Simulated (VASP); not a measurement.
YTe, 2 atoms in the cell. It takes space group Fm-3m (No. 225, cubic). The conventional cell has a = 6.079 Å, b = 6.079 Å, c = 6.079 Å, α = 90.00°, β = 90.00°, γ = 90.00°. Within 4.0 Å of Y (site symmetry m-3m) lie 6 Te at 3.04 Å. Within 4.0 Å of Te (site symmetry m-3m) lie 6 Y at 3.04 Å. 

```yaml
Program: VASP 6.6.1
Task: vibrations by perturbation theory
Functional: PBEsol
Potentials_or_basis: VASP PAW PBE potentials, release 64 (Y_sv, Te)
Cutoff: 500 eV
k_mesh: 10 × 10 × 10
Occupations: methfessel-paxton, width 0.2 eV
Spin: no spin polarisation
Dipole_correction: no
Further_INCAR_settings: ALGO = Normal; EDIFF = 1e-08; NBANDS = 16; IBRION = 8; NSW = 1
```

Potentials or basis: VASP PAW PBE potentials, release 64 (Y_sv, Te).

The run is started by

```sh
$ cat potpaw_PBE.64/Y_sv/POTCAR potpaw_PBE.64/Te/POTCAR > POTCAR
$ mpirun -np 1 vasp_std > vasp.out
```

Hardware: 1 thread of Intel Xeon 8259CL (shared host).

Q: Estimate the wall time of this run.

A: It took 12 min on 1 thread of Intel Xeon 8259CL, on a shared host, peak memory 0.37 GiB. Counts: scf iterations 59, k points 47.
